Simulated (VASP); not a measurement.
# Ir (P6_3/mmc) in VASP: a series of runs, part 2 of 2

VASP 6.6.1.

**4. Single point, r2SCAN**

This run uses another cell than the first one, of 14.26 Å³/atom.

POSCAR

```
Ir
1.0
    2.7292418087      0.0000000000      0.0000000000
   -1.3646209043      2.3635927394      0.0000000000
    0.0000000000      0.0000000000      4.4221711030
Ir
2
Direct
    0.6666666667      0.3333333333      0.7500000000
    0.3333333333      0.6666666667      0.2500000000
```

INCAR.step1

```
SYSTEM = Ir
  ALGO = Normal
  EDIFF = 1E-4
  ENCUT = 520
  GGA = PE
  ISMEAR = 0
  LASPH = .TRUE.
  LCHARG = .FALSE.
  LREAL = .FALSE.
  LWAVE = .TRUE.
  NBANDS = 16
  NELM = 100
  PREC = Accurate
  SIGMA = 0.1
```

INCAR.step2

```
SYSTEM = Ir
  ALGO = Normal
  EDIFF = 1E-6
  ENCUT = 520
  ISIF = 2
  ISMEAR = 0
  ISTART = 1
  LASPH = .TRUE.
  LCHARG = .FALSE.
  LMIXTAU = .TRUE.
  LREAL = .FALSE.
  LWAVE = .FALSE.
  METAGGA = R2SCAN
  NBANDS = 16
  NELM = 100
  PREC = Accurate
  SIGMA = 0.1
```

KPOINTS

```
k-points
0
G
  18 18 10
  0 0 0
```

Potentials or basis: VASP PAW PBE potentials, release 64 (Ir).

Run with:

```sh
cat potpaw_PBE.64/Ir/POTCAR > POTCAR
cp INCAR.step1 INCAR
mpirun -np 1 vasp_std > vasp.out
cp INCAR.step2 INCAR
mpirun -np 1 vasp_std > vasp.out
```

OUTCAR:

```text
SYSTEM = Ir
   EDIFF = 1E-6
   ENCUT = 520
   ISIF = 2
   ISMEAR = 0
   ISTART = 1
   LASPH = .TRUE.
   LREAL = .FALSE.
   METAGGA = R2SCAN
   NELM = 100
   PREC = Accurate

 ion  position               nearest neighbor table
   1  0.667  0.333  0.750-   2 2.72   2 2.72   2 2.72   2 2.72   2 2.72   2 2.72
   2  0.333  0.667  0.250-   1 2.72   1 2.72   1 2.72   1 2.72   1 2.72   1 2.72

  LATTYP: Found a hexagonal cell.
 ALAT       =     2.7292418087
 C/A-ratio  =     1.6202928919

  Lattice vectors:

[... 645 lines left out ...]
------------------------ aborting loop because EDIFF is reached ----------------------------------------

  FORCE on cell =-STRESS in cart. coord.  units (eV):
  Direction    XX          YY          ZZ          XY          YZ          ZX
  --------------------------------------------------------------------------------------
  -------------------------------------------------------------------------------------
  Total        0.4274216      0.4274216      0.4510692      0.0000000     -0.0000000      0.0000000
  in kB       24.0058347     24.0058347     25.3339857      0.0000000     -0.0000000      0.0000000
  external PRESSURE =      24.4485517 kB  Pullay stress =       0.0000000 kB

 VOLUME and BASIS-vectors are now :
 -----------------------------------------------------------------------------
  energy-cutoff  :      520.00
  volume of cell :       28.53
      direct lattice vectors                 reciprocal lattice vectors
     2.729241809  0.000000000  0.000000000     0.366402126  0.211542366  0.000000000
    -1.364620904  2.363592739  0.000000000     0.000000000  0.423084732  0.000000000
     0.000000000  0.000000000  4.422171103     0.000000000  0.000000000  0.226133267

 POSITION                                       TOTAL-FORCE (eV/Angst)
 -----------------------------------------------------------------------------------
      1.36462      0.78786      3.31663        -0.000000      0.000000      0.000000
     -0.00000      1.57573      1.10554         0.000000      0.000000      0.000000
 -----------------------------------------------------------------------------------
    total drift:                               -0.000000      0.000000     -0.000000

  FREE ENERGIE OF THE ION-ELECTRON SYSTEM (eV)
  ---------------------------------------------------
  free  energy   TOTEN  =      -104.5614479425 eV

  energy  without entropy=     -104.5516766717  energy(sigma->0) =     -104.55656231
```

Run time: 3 min. Hardware: 1 thread of AMD EPYC 9R45 (Zen 5), shared host; peak memory 0.18 GiB.

Results:

```
Free energy            : -104.5614 eV
Pressure               : 2.4 GPa
Band gap on the k mesh : zero (bands 9 and 10 overlap by 3.41 eV)
```

Stress tensor (GPa, compression positive):
```
2.40 0.00 0.00
0.00 2.40 0.00
0.00 0.00 2.53
```

Levels at points of the mesh, in eV from the Fermi level:
```tsv
k point	band 5	band 6	band 7	band 8	band 9	band 10	band 11	band 12	band 13	band 14
(0.00, 0.00, 0.00)	-3.97	-3.29	-3.29	-2.49	-2.49	-0.77	0.26	0.26	7.40	15.11
(0.50, 0.00, 0.00)	-3.70	-3.54	-3.08	0.71	0.97	1.14	3.05	4.58	8.66	10.70
(0.00, 0.00, 0.50)	-4.10	-4.10	-4.10	-4.10	-0.51	-0.51	-0.51	-0.51	14.39	14.39
(0.50, 0.00, 0.50)	-2.22	-2.22	-0.98	-0.98	0.97	0.97	2.09	2.09	8.02	8.02
```

Caveat: the PAW data sets were made with another functional, which shifts forces and pressure a little; spin-orbit coupling is left out, which moves the levels of the heavy elements.

**5. Relaxation of cell and atoms, r2SCAN**

POSCAR

```
Ir
1.0
    2.6906838264      0.0000000000      0.0000000000
   -1.3453419132      2.3302005472      0.0000000000
    0.0000000000      0.0000000000      4.3277730203
Ir
2
Direct
    0.6666666667      0.3333333333      0.7500000000
    0.3333333333      0.6666666667      0.2500000000
```

INCAR.step1

```
  PREC = Accurate
  ENCUT = 600
  ISMEAR = 0
  SIGMA = 0.1
  LREAL = False
  LASPH = True
  NELM = 80
  GGA = PE
  ALGO = Normal
  EDIFF = 1E-4
  LWAVE = True
  LCHARG = False
```

INCAR.step2

```
  PREC = Accurate
  ENCUT = 600
  EDIFF = 1E-7
  ISMEAR = 0
  SIGMA = 0.1
  LREAL = False
  LASPH = True
  NELM = 80
  ALGO = Normal
  ISIF = 3
  LWAVE = False
  LCHARG = False
  METAGGA = R2SCAN
  LMIXTAU = True
  IBRION = 2
  NSW = 80
  EDIFFG = -0.05
  ISTART = 1
```

KPOINTS

```
regular mesh
0
Gamma
  12 12 6
```

Potentials or basis: VASP PAW PBE potentials, release 64 (Ir).

Run with:

```sh
cat potpaw_PBE.64/Ir/POTCAR > POTCAR
cp INCAR.step1 INCAR
mpirun -np 1 vasp_std > vasp.out
cp INCAR.step2 INCAR
mpirun -np 1 vasp_std > vasp.out
```

OUTCAR:

```text
PREC = Accurate
   ENCUT = 600
   EDIFF = 1E-7
   ISMEAR = 0
   LREAL = False
   LASPH = True
   NELM = 80
   ISIF = 3
   METAGGA = R2SCAN
   IBRION = 2
   NSW = 80
   EDIFFG = -0.05
   ISTART = 1

 ion  position               nearest neighbor table
   1  0.667  0.333  0.750-   2 2.66   2 2.66   2 2.66   2 2.66   2 2.66   2 2.66
   2  0.333  0.667  0.250-   1 2.66   1 2.66   1 2.66   1 2.66   1 2.66   1 2.66

  LATTYP: Found a hexagonal cell.
 ALAT       =     2.6906838264
 C/A-ratio  =     1.6084286745

  Lattice vectors:

 A1 = (   2.6906838264,   0.0000000000,   0.0000000000)
 A2 = (  -1.3453419132,   2.3302005472,   0.0000000000)
 A3 = (   0.0000000000,   0.0000000000,   4.3277730203)

Analysis of symmetry for initial positions (statically):
=====================================================================
 Subroutine PRICEL returns:
 Original cell was already a primitive cell.

 Routine SETGRP: Setting up the symmetry group for a
 hexagonal supercell.

 Subroutine GETGRP returns: Found 24 space group operations
 (whereof 12 operations were pure point group operations)
 out of a pool of 24 trial point group operations.

The static configuration has the point symmetry D_3d.
 The point group associated with its full space group is D_6h.

Analysis of symmetry for dynamics (positions and initial velocities):
=====================================================================
 Subroutine PRICEL returns:
 Original cell was already a primitive cell.

 Routine SETGRP: Setting up the symmetry group for a
 hexagonal supercell.

 Subroutine GETGRP returns: Found 24 space group operations
 (whereof 12 operations were pure point group operations)
 out of a pool of 24 trial point group operations.

The dynamic configuration has the point symmetry D_3d.
 The point group associated with its full space group is D_6h.

 Subroutine INISYM returns: Found 24 space group operations
[... 128 lines left out ...]
 conjugate gradient relaxation of ions
 non-spin polarized calculation
 Gauss-broadening in eV      SIGMA  =   0.10
  energy-cutoff  :      600.00
  volume of cell :       27.13
 maximum number of plane-waves:       941
 NGX is ok and might be reduce to    24
   NGX = 11   NGY = 11   NGZ = 17

--------------------------------------- Ionic step        1  -------------------------------------------

 number of electron      18.0000001 magnetization

 Free energy of the ion-electron system (eV)
  ---------------------------------------------------
  ext. energy  EPLUGINS =         0.00000000
  ---------------------------------------------------
  free energy    TOTEN  =      -104.44872160 eV

  energy without entropy =     -104.43658869  energy(sigma->0) =     -104.44265515

------------------------ aborting loop because EDIFF is reached ----------------------------------------

  FORCE on cell =-STRESS in cart. coord.  units (eV):
  Direction    XX          YY          ZZ          XY          YZ          ZX
  --------------------------------------------------------------------------------------
  -------------------------------------------------------------------------------------
  Total        3.7458159      3.7458159      4.9837630     -0.0000000     -0.0000000      0.0000000
  in kB      221.1752695    221.1752695    294.2710357     -0.0000000     -0.0000000      0.0000000
  external PRESSURE =     245.5405249 kB  Pullay stress =       0.0000000 kB
[... 59 lines left out ...]
--------------------------------------- Ionic step        3  -------------------------------------------

 number of electron      17.9999999 magnetization

 E-fermi :   9.9461     XC(G=0): -15.1823

 val. band max:        9.9451054995   @ k =   0.3333   0.2500   0.3333
 cond. band min:       9.9501801788   @ k =   0.3333   0.1667   0.1667
 fundamental gap:      0.0050746793
 Fermi energy:         9.9461284389

 k-point     1 :       0.0000    0.0000    0.0000
  band No.  band energies     occupation
      1      -1.4933      2.00000
      2       1.6419      2.00000
      3       5.9793      2.00000
      4       6.0570      2.00000
      5       6.0570      2.00000
      6       6.7174      2.00000
      7       6.7174      2.00000
      8       7.5028      2.00000
      9       7.5028      2.00000
     10       9.2206      2.00000
     11      10.2019      0.00030
     12      10.2019      0.00030
     13      17.2190      0.00000
[... 511 lines left out ...]
--------------------------------------- Ionic step        7  -------------------------------------------

 number of electron      18.0000000 magnetization

 Free energy of the ion-electron system (eV)
  ---------------------------------------------------
  ext. energy  EPLUGINS =         0.00000000
  ---------------------------------------------------
  free energy    TOTEN  =      -104.56868361 eV

  energy without entropy =     -104.55613528  energy(sigma->0) =     -104.56240945

 E-fermi :  10.0741     XC(G=0): -15.2381

 val. band max:       10.0397130702   @ k =   0.3333   0.1667   0.1667
 cond. band min:      10.0787857706   @ k =   0.3333   0.2500   0.3333
 fundamental gap:      0.0390727004
 Fermi energy:        10.0741391394

 k-point     1 :       0.0000    0.0000    0.0000
  band No.  band energies     occupation
      1      -1.4440      2.00000
      2       1.6709      2.00000
      3       5.9753      2.00000
      4       6.1521      2.00000
      5       6.1521      2.00000
      6       6.7992      2.00000
      7       6.7992      2.00000
      8       7.6933      2.00000
      9       7.6933      2.00000
     10       9.2395      2.00000
     11      10.3478      0.00011
     12      10.3478      0.00011
     13      17.3017      0.00000
[... 397 lines left out ...]
  FREE ENERGIE OF THE ION-ELECTRON SYSTEM (eV)
  ---------------------------------------------------
  free  energy   TOTEN  =      -104.5686836068 eV

  energy  without entropy=     -104.5561352848  energy(sigma->0) =     -104.56240945

 reached required accuracy - stopping structural energy minimisation
```

Wall time 6.6 min (1 thread of AMD EPYC 9R45 (Zen 5), shared host); peak memory 0.16 GiB.

What came out:

```
Free energy                           : -104.5687 eV
Relaxed volume                        : 14.35 Å³/atom
Relaxed cell                          : a = 2.727 Å, b = 2.727 Å, c = 4.455 Å, α = 90.00°, β = 90.00°, γ = 120.00°
Space group after relaxing (to 0.1 Å) : P6_3/mmc (No. 194)
Pressure after relaxing               : 0.2 GPa
Band gap on the k mesh                : zero (bands 9 and 10 overlap by 3.42 eV)
```

Final structure:
```
Ir
1.0
     2.72694    0.00000    0.00000
    -1.36347    2.36160    0.00000
     0.00000    0.00000    4.45548
Ir
2
Direct
  0.66667 0.33333 0.75000
  0.33333 0.66667 0.25000
```

Caveat: the PAW data sets were made with another functional, which shifts forces and pressure a little; spin-orbit coupling is left out, which moves the levels of the heavy elements.

**6. The runs side by side**

```csv
task,cell,k mesh,cutoff (eV),gap on the mesh (eV),pressure (GPa)
single point,"a = 2.691, b = 2.691, c = 4.328 Å, angles 90.0, 90.0, 120.0°, 2 atoms",6 × 6 × 4,520,none,24.4
single point,"a = 2.723, b = 2.723, c = 4.441 Å, angles 90.0, 90.0, 120.0°, 2 atoms",12 × 12 × 6,520,none,2.5
single point,"a = 2.729, b = 2.729, c = 4.422 Å, angles 90.0, 90.0, 120.0°, 2 atoms",18 × 18 × 10,520,none,2.4
relaxation of cell and atoms,"relaxed from a = 2.691, b = 2.691, c = 4.328 Å, angles 90.0, 90.0, 120.0°, 2 atoms",12 × 12 × 6,600,none,0.2
```

Alike in all rows: level r2SCAN; potentials or basis VASP PAW PBE potentials, release 64 (Ir); no spin polarisation; smearing gaussian 0.1 eV.

Caveats: some runs use coarse meshes; the PAW data sets were made with another functional, which shifts forces and pressure a little; spin-orbit coupling is left out, which moves the levels of the heavy elements.

Absolute energies hang on the potentials; compare differences alone.
